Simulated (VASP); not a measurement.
A run of VASP 6.6.1:

File INCAR:

```
SYSTEM = Cu
ALGO = Normal ; DIPOL = 0.5 0.5 0.500
EDIFF = 1E-6 ; EDIFFG = -0.02
ENCUT = 520 ; GGA = PE
IBRION = 2 ; IDIPOL = 3
ISIF = 2 ; ISMEAR = -1
LASPH = .True. ; LCHARG = .False.
LDIPOL = .True. ; LREAL = .False.
LWAVE = .False. ; NELM = 60
NSW = 60 ; PREC = Accurate
SIGMA = 0.05
```

The input KPOINTS:

```
k-points
0
Gamma
  12 12 1
  0 0 0
```

The input POSCAR:

```
Cu
1.0
    2.5561910140      0.0000000000      0.0000000000
   -1.2780955070      2.2137263550      0.0000000000
    0.0000000000      0.0000000000     25.4356061156
Cu
6
Selective dynamics
Direct
    0.6666666667      0.3333333333      0.2948622481  F F F
    0.3333333333      0.6666666667      0.3769173488  F F F
    0.0000000000      0.0000000000      0.4589724496  F F F
    0.6666666667      0.3333333333      0.5410275504  T T T
    0.3333333333      0.6666666667      0.6230826512  T T T
    0.0000000000      0.0000000000      0.7051377519  T T T
```

Potentials or basis: VASP PAW PBE potentials, release 64 (Cu).

Run with:

```bash
$ cat potpaw_PBE.64/Cu/POTCAR > POTCAR
$ mpirun -np 1 vasp_std > vasp.out
```

Hardware: 1 thread of Intel(R) Xeon(R) Processor (Emerald Rapids), on a shared host.

**Question.** Estimate the wall time of this run.

**Answer.** It took 4.3 min on 1 thread of Intel(R) Xeon(R) Processor (Emerald Rapids), with other jobs on the host, peak memory 0.3 GiB. Counts: scf iterations 33, k points 19, ion steps 2.
